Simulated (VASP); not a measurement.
# CuSi16 (a cell with a defect): single point with PBE+D3(BJ)

System: CuSi16 (a cell with a defect).

```
Si Cu
1.0
     0.00000    5.43000    5.43000
     5.43000    0.00000    5.43000
     5.43000    5.43000    0.00000
Si Cu
16 1
Direct
  0.01023 0.99879 0.99299
  0.12575 0.11531 0.13333
  0.00797 0.97976 0.50440
  0.14188 0.11610 0.62185
  0.98766 0.48864 0.03614
  0.12744 0.62566 0.13230
  0.00518 0.50823 0.50346
  0.11366 0.60891 0.66392
  0.49812 0.99881 0.99296
  0.63753 0.13562 0.08945
  0.51155 0.01542 0.46155
  0.62030 0.11607 0.62183
  0.49982 0.50873 0.99172
  0.61469 0.62567 0.13229
  0.48328 0.50819 0.50345
  0.61744 0.64454 0.62070
  0.81229 0.31195 0.56361
```

```yaml
Program: VASP 6.6.1
Task: single point
Functional: PBE
Dispersion: D3(BJ)
Potentials_or_basis: VASP PAW PBE potentials, release 64 (Si, Cu)
Cutoff: 520 eV
k_mesh: 2 × 2 × 2
Occupations: gaussian, width 0.05 eV
Spin: no spin polarisation
Dipole_correction: no
Charge: 1
Further_INCAR_settings: LREAL = Auto; ALGO = Normal; EDIFF = 1e-06; NBANDS = 52; NELECT = 74.0
```

The largest force is 0.017 eV/Å and the dispersion energy per atom is -0.334 eV.

Forces in eV/Å, atoms in the order of the input:
```
Si  -0.007  0.008  0.004
Si   0.009  0.001 -0.001
Si  -0.013  0.006 -0.008
Si  -0.002 -0.006  0.011
Si  -0.009 -0.010  0.010
Si  -0.001 -0.001 -0.007
Si   0.002  0.004 -0.002
Si  -0.002 -0.005  0.005
Si  -0.007 -0.004 -0.008
Si   0.009  0.009 -0.008
Si   0.007  0.007 -0.008
Si  -0.002 -0.010  0.006
Si   0.006 -0.006  0.005
Si  -0.001  0.007  0.002
Si   0.001  0.002 -0.005
Si   0.008 -0.008  0.010
Cu   0.001  0.006 -0.006
```

Levels at points of the mesh, in eV from the Fermi level:
| k point | band 33 | band 34 | band 35 | band 36 | band 37 | band 38 | band 39 | band 40 | band 41 | band 42 |
| --- | --- | --- | --- | --- | --- | --- | --- | --- | --- | --- |
| (0.00, 0.00, 0.00) | -1.15 | -1.12 | -0.50 | -0.09 | -0.01 | 0.01 | 0.11 | 0.56 | 0.58 | 0.77 |
| (0.50, 0.00, 0.00) | -1.99 | -1.08 | -0.98 | -0.91 | -0.70 | 0.69 | 1.04 | 1.11 | 1.30 | 1.41 |
| (0.00, 0.50, 0.00) | -1.99 | -1.07 | -1.00 | -0.91 | -0.74 | 0.68 | 1.03 | 1.10 | 1.29 | 1.40 |
| (0.00, 0.00, 0.50) | -2.17 | -0.91 | -0.91 | -0.55 | -0.47 | 0.58 | 0.99 | 1.47 | 1.48 | 1.58 |
| (0.50, 0.50, 0.50) | -1.99 | -1.08 | -0.98 | -0.91 | -0.70 | 0.69 | 1.04 | 1.11 | 1.30 | 1.41 |
| (0.50, 0.50, 0.00) | -1.81 | -1.67 | -1.47 | -1.46 | -1.14 | 0.74 | 0.82 | 1.89 | 2.09 | 2.22 |
| (0.00, 0.50, 0.50) | -1.79 | -1.67 | -1.47 | -1.44 | -1.17 | 0.74 | 0.83 | 1.89 | 2.08 | 2.22 |
| (0.50, 0.00, 0.50) | -1.81 | -1.67 | -1.47 | -1.46 | -1.14 | 0.74 | 0.82 | 1.89 | 2.09 | 2.22 |

It took 6.4 min on 1 thread of Intel Xeon 8259CL, with other jobs on the host, peak memory 0.49 GiB.

Caveat: the k points lie up to 0.50 Å⁻¹ apart; the cell carries a net charge on a neutralising background, which shifts energy and pressure; the cell is charged against a uniform background, so pressure and absolute levels hang on convention.
